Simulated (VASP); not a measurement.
Write the native input for VASP 6.6.1 that does the following.

```yaml
Task: single point
Functional: PBE
Potentials_or_basis: VASP PAW PBE potentials, release 64 (Al, As)
Cutoff: 500 eV
k_mesh: 10 × 10 × 6
Occupations: gaussian, width 0.1 eV
Spin: no spin polarisation
Dipole_correction: no
Further_INCAR_settings: ALGO = Normal; EDIFF = 1e-06; NBANDS = 22
```

The structure of AlAs2 lies in POSCAR:

```
AlAs2
1.0
    4.2435059703      0.0000000000      0.0000000000
    0.0000000000      4.2435059703      0.0000000000
    0.0000000000      0.0000000000      7.5741503938
Al As
2 4
Direct
    0.0000000000      0.5000000000      0.8058424363
    0.5000000000      0.0000000000      0.1941575637
    0.0000000000      0.0000000000      0.0000000000
    0.5000000000      0.5000000000      0.0000000000
    0.0000000000      0.5000000000      0.4866819473
    0.5000000000      0.0000000000      0.5133180527
```

One way to write it, as run:

INCAR

```
PREC = Accurate ; ENCUT = 500
EDIFF = 1E-6 ; ISMEAR = 0
SIGMA = 0.1 ; LREAL = F
LASPH = T ; NELM = 120
ALGO = Normal ; ISIF = 2
LWAVE = F ; LCHARG = F
GGA = PE ; NBANDS = 22
GGA_COMPAT = F
```

KPOINTS

```
regular mesh
0
Gamma
  10 10 6
```

Potentials or basis: VASP PAW PBE potentials, release 64 (Al, As).

Launch:

```sh
$ cat potpaw_PBE.64/Al/POTCAR potpaw_PBE.64/As/POTCAR > POTCAR
$ mpirun -np 1 vasp_std > vasp.out
```

It gave:

```yaml
Pressure: 0.1 GPa
Largest_force: 0.020 eV/Å
Band_gap_on_the_k_mesh: zero (bands 13 and 14 overlap by 3.51 eV)
```

Wall time 2.6 min on 1 thread of Intel(R) Xeon(R) Processor (Emerald Rapids), on a shared host, peak memory 0.35 GiB.
